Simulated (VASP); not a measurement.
# Au in VASP: single point with PBE

Aim: the single point of Au with PBE.

Everything below comes from runs of VASP 6.6.1. Logs are shortened: lines on timing, memory, paths and dates and some standing lists are left out, and cuts for length are marked.

## 1. The cell of the first run

The cell holds a sublattice, 4 atoms: a = 6.673 Å, b = 6.673 Å, c = 4.204 Å, α = 90.00°, β = 90.00°, γ = 146.11°.

## 2. Single point, PBE

INCAR

```
SYSTEM = Au
PREC = Accurate
ENCUT = 400
EDIFF = 1E-6
ISMEAR = 0
SIGMA = 0.1
LREAL = .False.
LASPH = .True.
NELM = 120
ALGO = Normal
ISIF = 2
LWAVE = .False.
LCHARG = .False.
GGA = PE
NBANDS = 30
GGA_COMPAT = .False.
```

KPOINTS

```
Automatic mesh
0
Gamma
  10 10 8
  0 0 0
```

POSCAR

```
Au
1.0
    1.9447861300     -6.3829457800      0.0000000000
    1.9447861300      6.3829457800      0.0000000000
    0.0000000000      0.0000000000      4.2041131500
Au
4
Direct
    0.2530338000      0.7469662000      0.2500000000
    0.9257011000      0.0742989000      0.2500000000
    0.7469662000      0.2530338000      0.7500000000
    0.0742989000      0.9257011000      0.7500000000
```

Potentials or basis: VASP PAW PBE potentials, release 64 (Au).

On the command line:

```bash
$ cat potpaw_PBE.64/Au/POTCAR > POTCAR
$ mpirun -np 1 vasp_std > vasp.out
```

OUTCAR:

```text
SYSTEM = Au
   PREC = Accurate
   ENCUT = 400
   EDIFF = 1E-6
   ISMEAR = 0
   LREAL = .False.
   LASPH = .True.
   NELM = 120
   ISIF = 2
   GGA = PE

 ion  position               nearest neighbor table
   1  0.253  0.747  0.250-   3 2.86   3 2.86   3 2.86   3 2.86   2 2.94   2 2.94   4 3.10   4 3.10

   2  0.926  0.074  0.250-   4 2.83   4 2.83   1 2.94   1 2.94   3 3.10   3 3.10
   3  0.747  0.253  0.750-   1 2.86   1 2.86   1 2.86   1 2.86   4 2.94   4 2.94   2 3.10   2 3.10

   4  0.074  0.926  0.750-   2 2.83   2 2.83   3 2.94   3 2.94   1 3.10   1 3.10

  LATTYP: Found a base centered orthorhombic cell.
 ALAT       =     3.8895722600
 B/A-ratio  =     3.2820810893
 C/A-ratio  =     1.0808677327

  Lattice vectors:

 A1 = (   1.9447861300,  -6.3829457800,   0.0000000000)
 A2 = (   1.9447861300,   6.3829457800,   0.0000000000)
 A3 = (   0.0000000000,   0.0000000000,   4.2041131500)

Analysis of symmetry for initial positions (statically):
=====================================================================
 Subroutine PRICEL returns:
 Original cell was already a primitive cell.

 Routine SETGRP: Setting up the symmetry group for a
 base centered orthorhombic supercell.

 Subroutine GETGRP returns: Found  8 space group operations
 (whereof  4 operations were pure point group operations)
 out of a pool of  8 trial point group operations.

The static configuration has the point symmetry C_2h.
 The point group associated with its full space group is D_2h.

Analysis of symmetry for dynamics (positions and initial velocities):
=====================================================================
 Subroutine PRICEL returns:
 Original cell was already a primitive cell.

 Routine SETGRP: Setting up the symmetry group for a
 base centered orthorhombic supercell.

 Subroutine GETGRP returns: Found  8 space group operations
 (whereof  4 operations were pure point group operations)
 out of a pool of  8 trial point group operations.

The dynamic configuration has the point symmetry C_2h.
 The point group associated with its full space group is D_2h.

 Subroutine INISYM returns: Found  8 space group operations
 (whereof  4 operations are pure point group operations),
 and found     1 'primitive' translations

----------------------------------------------------------------------------------------

                                     Primitive cell

  volume of cell :     104.3752

  direct lattice vectors                    reciprocal lattice vectors
     1.944786130 -6.382945780  0.000000000     0.257097679 -0.078333738  0.000000000
     1.944786130  6.382945780  0.000000000     0.257097679  0.078333738  0.000000000
     0.000000000  0.000000000  4.204113150     0.000000000  0.000000000  0.237862294

  length of vectors
     6.672644897  6.672644897  4.204113150     0.268766425  0.268766425  0.237862294

  position of ions in fractional coordinates (direct lattice)
     0.253033800  0.746966200  0.250000000
     0.925701100  0.074298900  0.250000000
     0.746966200  0.253033800  0.750000000
     0.074298900  0.925701100  0.750000000

  ion indices of the primitive-cell ions
   primitive index   ion index
                 1           1
                 2           2
                 3           3
                 4           4

----------------------------------------------------------------------------------------

 KPOINTS: Automatic mesh

Automatic generation of k-mesh.
 Grid dimensions read from file:
 generate k-points for:   10   10    8

 Generating k-lattice:

  Cartesian coordinates                     Fractional coordinates (reciprocal lattice)
     0.025709768 -0.007833374  0.000000000     0.100000000  0.000000000  0.000000000
     0.025709768  0.007833374  0.000000000     0.000000000  0.100000000  0.000000000
     0.000000000  0.000000000  0.029732787     0.000000000  0.000000000  0.125000000

  Length of vectors
     0.026876642  0.026876642  0.029732787

  Shift w.r.t. Gamma in fractional coordinates (k-lattice)
     0.000000000  0.000000000  0.000000000

 Subroutine IBZKPT returns following result:
 ===========================================

 Found    155 irreducible k-points:

 Following reciprocal coordinates:
            Coordinates               Weight
  0.000000  0.000000  0.000000      1.000000
  0.100000  0.000000  0.000000      4.000000
  0.200000  0.000000  0.000000      4.000000
  0.300000  0.000000  0.000000      4.000000
  0.400000  0.000000  0.000000      4.000000
  0.500000  0.000000  0.000000      2.000000
[... 16 lines left out ...]
  0.300000  0.300000  0.000000      2.000000
  0.400000  0.300000  0.000000      4.000000
 [... further k-points ...]
   k-points           NKPTS =    155   k-points in BZ     NKDIM =    155   number of bands    NBANDS=     30
   number of dos      NEDOS =    301   number of ions     NIONS =      4
   total plane-waves  NPLWV =  64512
   dimension x,y,z NGX =    48 NGY =   48 NGZ =   28
   dimension x,y,z NGXF=    96 NGYF=   96 NGZF=   56
   ions per type =               4
   NGX,Y,Z   is equivalent  to a cutoff of  11.96, 11.96, 11.07 a.u.
   NGXF,Y,Z  is equivalent  to a cutoff of  23.92, 23.92, 22.14 a.u.
 SYSTEM =  Au
   PREC   = accura    normal or accurate (medium, high low for compatibility)
   ISTART =      0    job   : 0-new  1-cont  2-samecut
   ICHARG =      2    charge: 1-file 2-atom 10-const
   ISPIN  =      1    spin polarized calculation?
   LNONCOLLINEAR =      F non collinear calculations
   LSORBIT =      F    spin-orbit coupling
   LASPH  =      T    aspherical Exc in radial PAW
   ENCUT  =  400.0 eV  29.40 Ry    5.42 a.u.  10.88 10.88  6.86*2*pi/ulx,y,z
   NELM   =    120;   NELMIN=  2; NELMDL= -5     # of ELM steps
   EDIFF  = 0.1E-05   stopping-criterion for ELM
   LREAL  =      F    real-space projection
   EDIFFG = 0.1E-04   stopping-criterion for IOM
   NSW    =      0    number of steps for IOM
   IBRION =     -1    ionic relax: 0-MD 1-quasi-New 2-CG
   NFREE  =      0    steps in history (QN), initial steepest desc. (CG)
   ISIF   =      2    stress and relaxation
   ISYM   =      2    0-nonsym 1-usesym 2-fastsym
   POTIM  = 0.5000    time-step for ionic-motion
   TEBEG  =    0.0;   TEEND  =   0.0 temperature during run
   PSTRESS=    0.0 pullay stress
   NELECT =      44.0000    total number of electrons
   NUPDOWN=      -1.0000    fix difference up-down
   EMIN   =  10.00;   EMAX   =-10.00  energy-range for DOS
   EFERMI =   0.00;   METHOD = LEGACY
   ISMEAR =     0;   SIGMA  =   0.10  broadening in eV -4-tet -1-fermi 0-gaus
   EFERMI_NEDOS =   21; number of points for ismear=-14 and -15
   IALGO  =     38    algorithm
   IMIX   =      4    mixing-type and parameters
     AMIX     =   0.40;   BMIX     =  1.00
     AMIX_MAG =   1.60;   BMIX_MAG =  1.00
  volume/ion in A,a.u.               =      26.09       176.09
  Fermi-wavevector in a.u.,A,eV,Ry     =   1.227514  2.319666 20.501144  1.506792
  Thomas-Fermi vector in A             =   2.362475
   LORBIT       =      0    0 simple, 1 ext, 2 COOP (PROOUT), +10 PAW based schemes
   GGA     = PE    functional components
   LHFCALC =     F    Hartree Fock is set to
   AEXX    =    0.0000 exact exchange contribution
   IVDW    =     0    specifies the selected vdW correction
   LEPSILON=     F    determine dielectric tensor
   LRPA    =     F    only Hartree local field effects (RPA)
 non-spin polarized calculation
 Gauss-broadening in eV      SIGMA  =   0.10
  energy-cutoff  :      400.00
  volume of cell :      104.38
 maximum number of plane-waves:      1919
 NGX is ok and might be reduce to    48
   NGX = 21   NGY = 21   NGZ = 13

 number of electron      44.0000005 magnetization

 Free energy of the ion-electron system (eV)
  ---------------------------------------------------
  ext. energy  EPLUGINS =         0.00000000
  ---------------------------------------------------
  free energy    TOTEN  =       -11.33073928 eV

  energy without entropy =      -11.32135224  energy(sigma->0) =      -11.32604576

 E-fermi :   3.6977     XC(G=0): -10.0221

 val. band max:        3.6909438067   @ k =   0.4000   0.2000   0.1250
 cond. band min:       3.6998113109   @ k =   0.3000   0.2000   0.1250
 fundamental gap:      0.0088675042
 Fermi energy:         3.6977331614

 k-point     1 :       0.0000    0.0000    0.0000
  band No.  band energies     occupation
      1      -3.0258      2.00000
      2      -1.3423      2.00000
      3      -1.1191      2.00000
      4      -0.7679      2.00000
      5      -0.3811      2.00000
      6      -0.3231      2.00000
[... 22 lines left out ...]
     29      12.3839      0.00000
     30      12.6091      0.00000

 k-point     2 :       0.1000    0.0000    0.0000
  band No.  band energies     occupation
      1      -2.9052      2.00000
      2      -1.2737      2.00000
      3      -1.0692      2.00000
      4      -0.7051      2.00000
      5      -0.3747      2.00000
      6      -0.3369      2.00000
[... 22 lines left out ...]
     29      12.4795      0.00000
     30      12.9888      0.00000

 k-point     3 :       0.2000    0.0000    0.0000
  band No.  band energies     occupation
      1      -2.5557      2.00000
      2      -1.0849      2.00000
      3      -0.9238      2.00000
      4      -0.5450      2.00000
      5      -0.3463      2.00000
      6      -0.3429      2.00000
[... 22 lines left out ...]
     29      12.7323      0.00000
     30      13.9430      0.00000

 k-point     4 :       0.3000    0.0000    0.0000
  band No.  band energies     occupation
      1      -2.0265      2.00000
      2      -0.8354      2.00000
      3      -0.7082      2.00000
      4      -0.3860      2.00000
      5      -0.3059      2.00000
      6      -0.2363      2.00000
[... 616 lines left out ...]
     29      12.3791      0.00000
     30      13.2971      0.00000

 k-point    23 :       0.3000    0.3000    0.0000
  band No.  band energies     occupation
      1      -1.0705      2.00000
      2      -0.9830      2.00000
      3      -0.6440      2.00000
      4      -0.3374      2.00000
      5      -0.0709      2.00000
      6      -0.0706      2.00000
[... 22 lines left out ...]
     29      11.8535      0.00000
     30      12.4590      0.00000

 k-point    24 :       0.4000    0.3000    0.0000
  band No.  band energies     occupation
      1      -1.6630      2.00000
      2      -1.0981      2.00000
      3      -0.8156      2.00000
      4      -0.4050      2.00000
      5      -0.3765      2.00000
      6      -0.2635      2.00000
[... 22 lines left out ...]
     29      11.1429      0.00000
     30      12.2228      0.00000

 [... further k-points ...]

------------------------ aborting loop because EDIFF is reached ----------------------------------------

  FORCE on cell =-STRESS in cart. coord.  units (eV):
  Direction    XX          YY          ZZ          XY          YZ          ZX
  --------------------------------------------------------------------------------------
  -------------------------------------------------------------------------------------
  Total       -4.0838665     -6.6678384     -6.2605718      0.0000000      0.0000000      0.0000000
  in kB      -62.6880446   -102.3524524    -96.1008404      0.0000000      0.0000000      0.0000000
  external PRESSURE =     -87.0471125 kB  Pullay stress =       0.0000000 kB

 VOLUME and BASIS-vectors are now :
 -----------------------------------------------------------------------------
  energy-cutoff  :      400.00
  volume of cell :      104.38
      direct lattice vectors                 reciprocal lattice vectors
     1.944786130 -6.382945780  0.000000000     0.257097679 -0.078333738  0.000000000
     1.944786130  6.382945780  0.000000000     0.257097679  0.078333738  0.000000000
     0.000000000  0.000000000  4.204113150     0.000000000  0.000000000  0.237862294

 POSITION                                       TOTAL-FORCE (eV/Angst)
 -----------------------------------------------------------------------------------
      1.94479      3.15274      1.05103         0.000000      0.135258     -0.000000
      1.94479     -5.43445      1.05103         0.000000      0.275555      0.000000
      1.94479     -3.15274      3.15308         0.000000     -0.135258      0.000000
      1.94479      5.43445      3.15308         0.000000     -0.275555      0.000000
 -----------------------------------------------------------------------------------
    total drift:                                0.000000      0.000000      0.000000

  FREE ENERGIE OF THE ION-ELECTRON SYSTEM (eV)
  ---------------------------------------------------
  free  energy   TOTEN  =       -11.3307392802 eV

  energy  without entropy=      -11.3213522405  energy(sigma->0) =      -11.32604576
```

Wall time 11 min (1 thread of Intel Xeon 8259CL, shared host); peak memory 0.4 GiB.

Results:

```
Free energy            : -11.3307 eV
Pressure               : -8.7 GPa
Largest force          : 0.276 eV/Å
Band gap on the k mesh : zero (bands 22 and 23 overlap by 1.04 eV)
```

Forces in eV/Å, atoms in the order of the input:
```
Au   0.000  0.135  0.000
Au   0.000  0.276  0.000
Au   0.000 -0.135  0.000
Au   0.000 -0.276  0.000
```

Levels at points of the mesh, in eV from the Fermi level:
```
           k point  band 20  band 21  band 22  band 23  band 24  band 25
(0.00, 0.00, 0.00)    -1.03    -0.74    -0.62    -0.54     3.54     6.04
(0.50, 0.00, 0.00)    -1.48    -1.12    -1.01     0.22     1.75     4.99
(0.50, 0.50, 0.00)    -1.43    -1.42    -0.61     3.60     4.87     5.03
(0.00, 0.00, 0.50)    -2.01    -1.36    -1.36     1.97     1.97     3.11
(0.50, 0.00, 0.50)    -1.40     0.04     0.04     1.54     1.54     2.30
(0.50, 0.50, 0.50)    -1.52    -1.39    -1.39    -0.20    -0.20     7.25
```

Caveat: spin-orbit coupling is left out, which moves the levels of the heavy elements.
